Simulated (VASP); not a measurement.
## CrO2: single point with PBE+U

The system is CrO2.

```
Cr O
1.0
     4.42100    0.00000    0.00000
     0.00000    4.42100    0.00000
     0.00000    0.00000    2.91700
Cr O
2 4
Direct
  0.00000 0.00000 0.00000
  0.50000 0.50000 0.50000
  0.30100 0.30100 0.00000
  0.19900 0.80100 0.50000
  0.69900 0.69900 0.00000
  0.80100 0.19900 0.50000
```

| Property | Result |
| --- | --- |
| Program | VASP 6.6.1 |
| Task | single point |
| Functional | PBE |
| Potentials or basis | VASP PAW PBE potentials, release 64 (Cr_pv, O) |
| Cutoff | 520 eV |
| k mesh | 6 × 6 × 9 |
| Occupations | fermi-dirac, width 0.05 eV |
| Spin | collinear spin, ferromagnetic start |
| Starting moments | [3.0, 3.0, 0.0, 0.0, 0.0, 0.0] μB |
| Hubbard terms | Cr d U = 3.5 eV |
| Dipole correction | no |
| Further INCAR settings | ALGO = Normal; EDIFF = 1e-07; NBANDS = 37 |

```json
{
 "Pressure": "10.8 GPa",
 "Largest force": "0.042 eV/Å",
 "Band gap on the k mesh": "zero (filled and empty bands overlap)",
 "Net moment": "4.00 μB per cell",
 "Site moments": "Cr +2.36; O -0.18 μB",
 "Valence electrons inside the program's atomic spheres": "Cr 10.83; O 5.05"
}
```

Forces in eV/Å, atoms in the order of the input:
```
Cr   0.000  0.000  0.000
Cr   0.000  0.000  0.000
O   -0.030 -0.030  0.000
O    0.030 -0.030  0.000
O    0.030  0.030  0.000
O   -0.030  0.030  0.000
```

Stress tensor (GPa, compression positive):
```
 9.58  0.00  0.00
 0.00  9.58  0.00
 0.00  0.00 13.34
```

Levels at points of the mesh, in eV from the Fermi level:
Spin up:
```
           k point  band 24  band 25  band 26  band 27  band 28  band 29
(0.00, 0.00, 0.00)    -1.16    -0.68    -0.68    -0.05     1.37     1.47
(0.50, 0.00, 0.00)    -0.99    -0.79    -0.79     0.54     0.54     3.77
(0.50, 0.50, 0.00)    -2.05    -1.66    -1.66     1.19     1.19     3.07
```
Spin down:
```csv
k point,band 18,band 19,band 20,band 21,band 22,band 23,band 24,band 25,band 26,band 27
"(0.00, 0.00, 0.00)",-3.07,-1.34,-1.07,-1.07,-0.64,2.44,2.47,2.65,2.95,2.95
"(0.50, 0.00, 0.00)",-3.83,-2.40,-2.40,-1.43,-1.43,3.06,3.06,3.42,3.42,3.64
"(0.50, 0.50, 0.00)",-2.69,-2.18,-2.18,-1.91,-1.91,2.40,2.40,2.97,2.97,3.64
```

Eigenvalues of the final occupation matrices:
```csv
site,spin,trace,eigenvalues
site 1 d,1,3.16,0.39 0.43 0.51 0.87 0.95
site 1 d,2,0.86,0.06 0.08 0.10 0.30 0.31
site 2 d,1,3.16,0.39 0.43 0.51 0.87 0.95
site 2 d,2,0.86,0.06 0.08 0.10 0.30 0.31
```

Wall time 110 s on 1 thread of Intel(R) Xeon(R) 6975P-C (Granite Rapids), with other jobs on the host, peak memory 0.29 GiB.

Caveat: the cell stands under pressure; the run started ferromagnetic, and an antiferromagnetic order may lie lower in energy. The state reached can hang on the start; a lower one may exist.
